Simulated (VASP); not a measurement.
# ScSi2 (P6/mmm) in VASP: a series of runs

The runs below take ScSi2 through single point, with PBE.

Program: VASP 6.6.1. These are calculated values, not measurements. Logs are shortened: lines on timing, memory, paths and dates and some standing lists are left out, and cuts for length are marked.

### 1 The cell of the first run

The structure is hexagonal, space group P6/mmm (No. 191). The conventional cell has a = 4.018 Å, b = 4.018 Å, c = 3.631 Å, α = 90.00°, β = 90.00°, γ = 120.00°. Within 4.1 Å of Sc (site symmetry 6/mmm) lie 12 Si at 2.95 Å and 8 Sc at 3.63 to 4.02 Å. Si (site symmetry -6m2) has 3 Si at 2.32 Å and 6 Sc at 2.95 Å within 3.1 Å.

### 2 Single point, PBE

File INCAR:

```
SYSTEM = ScSi2
ALGO = Normal ; EDIFF = 1E-6
ENCUT = 500 ; GGA = PE
GGA_COMPAT = .False. ; ISIF = 2
ISMEAR = 0 ; LASPH = .True.
LCHARG = .False. ; LREAL = .False.
LWAVE = .False. ; NBANDS = 16
NELM = 120 ; PREC = Accurate
SIGMA = 0.1
```

File KPOINTS:

```
k-points
0
Gamma
  6 6 4
  0 0 0
```

File POSCAR:

```
ScSi2
1.0
    4.0182756102      0.0000000000      0.0000000000
   -2.0091378051      3.4799287579      0.0000000000
    0.0000000000      0.0000000000      3.6312523531
Sc Si
1 2
Direct
    0.0000000000      0.0000000000      0.0000000000
    0.3333333333      0.6666666667      0.5000000000
    0.6666666667      0.3333333333      0.5000000000
```

Potentials or basis: VASP PAW PBE potentials, release 64 (Sc_sv, Si).

Command:

```console
cat potpaw_PBE.64/Sc_sv/POTCAR potpaw_PBE.64/Si/POTCAR > POTCAR
mpirun -np 1 vasp_std > vasp.out
```

OUTCAR:

```text
SYSTEM = ScSi2
   EDIFF = 1E-6
   ENCUT = 500
   GGA = PE
   ISIF = 2
   ISMEAR = 0
   LASPH = .True.
   LREAL = .False.
   NELM = 120
   PREC = Accurate

 ion  position               nearest neighbor table
   1  0.000  0.000  0.000-   2 2.95   3 2.95   2 2.95   3 2.95   3 2.95   3 2.95   2 2.95   2 2.95
                             3 2.95   3 2.95   2 2.95   2 2.95
   2  0.333  0.667  0.500-   3 2.32   3 2.32   3 2.32   1 2.95   1 2.95   1 2.95   1 2.95   1 2.95
                             1 2.95
   3  0.667  0.333  0.500-   2 2.32   2 2.32   2 2.32   1 2.95   1 2.95   1 2.95   1 2.95   1 2.95
                             1 2.95

  LATTYP: Found a hexagonal cell.
 ALAT       =     4.0182756102
 C/A-ratio  =     0.9036842430

  Lattice vectors:

 A1 = (   4.0182756102,   0.0000000000,   0.0000000000)
 A2 = (  -2.0091378051,   3.4799287579,   0.0000000000)
 A3 = (   0.0000000000,   0.0000000000,   3.6312523531)

Analysis of symmetry for initial positions (statically):
=====================================================================
 Subroutine PRICEL returns:
 Original cell was already a primitive cell.

 Routine SETGRP: Setting up the symmetry group for a
 hexagonal supercell.

 Subroutine GETGRP returns: Found 24 space group operations
 (whereof 24 operations were pure point group operations)
 out of a pool of 24 trial point group operations.

The static configuration has the point symmetry D_6h.

Analysis of symmetry for dynamics (positions and initial velocities):
=====================================================================
 Subroutine PRICEL returns:
 Original cell was already a primitive cell.

 Routine SETGRP: Setting up the symmetry group for a
 hexagonal supercell.

 Subroutine GETGRP returns: Found 24 space group operations
 (whereof 24 operations were pure point group operations)
 out of a pool of 24 trial point group operations.

The dynamic configuration has the point symmetry D_6h.

 Subroutine INISYM returns: Found 24 space group operations
 (whereof 24 operations are pure point group operations),
 and found     1 'primitive' translations

----------------------------------------------------------------------------------------

                                     Primitive cell

  volume of cell :      50.7769

  direct lattice vectors                    reciprocal lattice vectors
     4.018275610  0.000000000  0.000000000     0.248862969  0.143681102  0.000000000
    -2.009137805  3.479928758  0.000000000     0.000000000  0.287362205  0.000000000
[... 78 lines left out ...]
   LNONCOLLINEAR =      F non collinear calculations
   LSORBIT =      F    spin-orbit coupling
   LASPH  =      T    aspherical Exc in radial PAW
   ENCUT  =  500.0 eV  36.75 Ry    6.06 a.u.   7.33  7.33  6.62*2*pi/ulx,y,z
   NELM   =    120;   NELMIN=  2; NELMDL= -5     # of ELM steps
   EDIFF  = 0.1E-05   stopping-criterion for ELM
   LREAL  =      F    real-space projection
[... 7 lines left out ...]
   TEBEG  =    0.0;   TEEND  =   0.0 temperature during run
   PSTRESS=    0.0 pullay stress
   NELECT =      19.0000    total number of electrons
   NUPDOWN=      -1.0000    fix difference up-down
   EMIN   =  10.00;   EMAX   =-10.00  energy-range for DOS
   EFERMI =   0.00;   METHOD = LEGACY
   ISMEAR =     0;   SIGMA  =   0.10  broadening in eV -4-tet -1-fermi 0-gaus
   EFERMI_NEDOS =   21; number of points for ismear=-14 and -15
   IALGO  =     38    algorithm
   IMIX   =      4    mixing-type and parameters
     AMIX     =   0.40;   BMIX     =  1.00
     AMIX_MAG =   1.60;   BMIX_MAG =  1.00
  volume/ion in A,a.u.               =      16.93       114.22
  Fermi-wavevector in a.u.,A,eV,Ry     =   1.179697  2.229304 18.935029  1.391685
  Thomas-Fermi vector in A             =   2.316003
   LORBIT       =      0    0 simple, 1 ext, 2 COOP (PROOUT), +10 PAW based schemes
   GGA     = PE    functional components
   LHFCALC =     F    Hartree Fock is set to
   AEXX    =    0.0000 exact exchange contribution
   IVDW    =     0    specifies the selected vdW correction
   LEPSILON=     F    determine dielectric tensor
   LRPA    =     F    only Hartree local field effects (RPA)
 non-spin polarized calculation
 Gauss-broadening in eV      SIGMA  =   0.10
  energy-cutoff  :      500.00
  volume of cell :       50.78
 maximum number of plane-waves:      1315
 NGX is ok and might be reduce to    30

 number of electron      18.9999996 magnetization

 Free energy of the ion-electron system (eV)
  ---------------------------------------------------
  ext. energy  EPLUGINS =         0.00000000
  ---------------------------------------------------
  free energy    TOTEN  =       -18.21365871 eV

  energy without entropy =      -18.20763148  energy(sigma->0) =      -18.21064510

 E-fermi :   7.9088     XC(G=0): -10.7633

 val. band max:        7.8198550429   @ k =   0.1667   0.1667   0.5000
 cond. band min:       7.9408720675   @ k =   0.1667   0.0000   0.0000
 fundamental gap:      0.1210170246
 Fermi energy:         7.9088428644

 k-point     1 :       0.0000    0.0000    0.0000
  band No.  band energies     occupation
      1     -41.8567      2.00000
      2     -20.5148      2.00000
      3     -20.5148      2.00000
      4     -20.4606      2.00000
      5      -4.7329      2.00000
      6       4.2414      2.00000
[... 376 lines left out ...]
      3     -20.5356      2.00000
      4     -20.5356      2.00000
      5      -0.9985      2.00000
      6      -0.9985      2.00000
[... 8 lines left out ...]
     15      10.8468      0.00000
     16      12.0133      0.00000

------------------------ aborting loop because EDIFF is reached ----------------------------------------

  FORCE on cell =-STRESS in cart. coord.  units (eV):
  Direction    XX          YY          ZZ          XY          YZ          ZX
  --------------------------------------------------------------------------------------
  -------------------------------------------------------------------------------------
  Total        0.0497421      0.0497421      0.0074143      0.0000000     -0.0000000      0.0000000
  in kB        1.5695238      1.5695238      0.2339450      0.0000000     -0.0000000      0.0000000
  external PRESSURE =       1.1243309 kB  Pullay stress =       0.0000000 kB

 VOLUME and BASIS-vectors are now :
 -----------------------------------------------------------------------------
  energy-cutoff  :      500.00
  volume of cell :       50.78
      direct lattice vectors                 reciprocal lattice vectors
     4.018275610  0.000000000  0.000000000     0.248862969  0.143681102  0.000000000
    -2.009137805  3.479928758  0.000000000     0.000000000  0.287362205  0.000000000
     0.000000000  0.000000000  3.631252353     0.000000000  0.000000000  0.275387085

 POSITION                                       TOTAL-FORCE (eV/Angst)
 -----------------------------------------------------------------------------------
      0.00000      0.00000      0.00000        -0.000000      0.000000     -0.000000
     -0.00000      2.31995      1.81563        -0.000000     -0.000000     -0.000000
      2.00914      1.15998      1.81563         0.000000      0.000000      0.000000
 -----------------------------------------------------------------------------------
    total drift:                                0.000000     -0.000000      0.000000

  FREE ENERGIE OF THE ION-ELECTRON SYSTEM (eV)
  ---------------------------------------------------
  free  energy   TOTEN  =       -18.2136587085 eV

  energy  without entropy=      -18.2076314819  energy(sigma->0) =      -18.21064510
```

Run time: 24 s. Hardware: 1 thread of Intel Xeon 8259CL, shared host; peak memory 0.17 GiB.

What came out:

```yaml
Free_energy: -18.2137 eV
Pressure: 0.1 GPa
Band_gap_on_the_k_mesh: zero (an odd number of electrons rules out a gap without spin polarisation)
```

Stress tensor (GPa, compression positive):
```
0.16 0.00 0.00
0.00 0.16 0.00
0.00 0.00 0.02
```

Levels at points of the mesh, in eV from the Fermi level:
```tsv
k point	band 6	band 7	band 8	band 9	band 10	band 11	band 12	band 13	band 14	band 15
(0.00, 0.00, 0.00)	-3.67	-3.67	-1.72	-1.19	-1.19	0.62	0.62	1.68	1.68	2.95
(0.50, 0.00, 0.00)	-9.13	-4.35	-2.78	-1.71	1.17	1.64	1.66	1.93	2.78	3.50
(0.00, 0.00, 0.50)	-6.57	-2.48	-2.48	-1.38	-1.38	0.21	0.21	0.40	2.54	2.70
(0.50, 0.00, 0.50)	-7.92	-4.56	-4.12	-3.57	-0.48	2.09	2.33	2.94	2.95	3.05
```

Caveat: the k points lie up to 0.43 Å⁻¹ apart, too coarse for converged energies and pressures of a metal; an odd number of electrons without spin polarisation forces a metal; a magnetic or distorted state may lie lower.

### 3 Single point, PBE

This run uses another cell than the first one, of 14.97 Å³/atom.

File INCAR:

```
SYSTEM = ScSi2
PREC = Accurate
ENCUT = 500
EDIFF = 1E-6
ISMEAR = 0
SIGMA = 0.1
LREAL = .False.
LASPH = .True.
NELM = 120
ALGO = Normal
ISIF = 2
LWAVE = .False.
LCHARG = .False.
GGA = PE
NBANDS = 16
GGA_COMPAT = .False.
```

File KPOINTS:

```
Automatic mesh
0
Gamma
  6 6 6
  0 0 0
```

File POSCAR:

```
ScSi2
1.0
    3.6599987106      0.0000000000      0.0000000000
   -1.8299993553      3.1696518612      0.0000000000
    0.0000000000      0.0000000000      3.8700000000
Sc Si
1 2
Direct
    0.0000000000      0.0000000000      0.0000000000
    0.3333333333      0.6666666667      0.5000000000
    0.6666666667      0.3333333333      0.5000000000
```

Potentials or basis: VASP PAW PBE potentials, release 64 (Sc_sv, Si).

Command:

```console
cat potpaw_PBE.64/Sc_sv/POTCAR potpaw_PBE.64/Si/POTCAR > POTCAR
mpirun -np 1 vasp_std > vasp.out
```

Wall time 25 s (1 thread of Intel Xeon 8259CL, shared host); peak memory 0.16 GiB.

Results (log left out):

```
Free energy            : -17.3720 eV
Pressure               : 25.2 GPa
Band gap on the k mesh : zero (an odd number of electrons rules out a gap without spin polarisation)
```

Stress tensor (GPa, compression positive):
```
37.06  0.00  0.00
 0.00 37.06  0.00
 0.00  0.00  1.37
```

Levels at points of the mesh, in eV from the Fermi level:
| k point | band 6 | band 7 | band 8 | band 9 | band 10 | band 11 | band 12 | band 13 |
| --- | --- | --- | --- | --- | --- | --- | --- | --- |
| (0.00, 0.00, 0.00) | -3.68 | -3.57 | -3.57 | -2.19 | 0.97 | 0.97 | 1.08 | 1.53 |
| (0.50, 0.00, 0.00) | -9.90 | -4.62 | -3.34 | -2.86 | 0.37 | 0.66 | 2.15 | 2.34 |
| (0.00, 0.00, 0.50) | -7.45 | -2.70 | -2.70 | -1.23 | -1.23 | 0.20 | 0.20 | 1.60 |
| (0.50, 0.00, 0.50) | -8.98 | -5.07 | -4.42 | -3.95 | -0.44 | 1.88 | 2.54 | 3.02 |

Caveat: the stress differs along the axes, from 1 to 37 GPa; an odd number of electrons without spin polarisation forces a metal; a magnetic or distorted state may lie lower.

The gap in the log of VASP goes by the Fermi energy; the results here count the filled bands.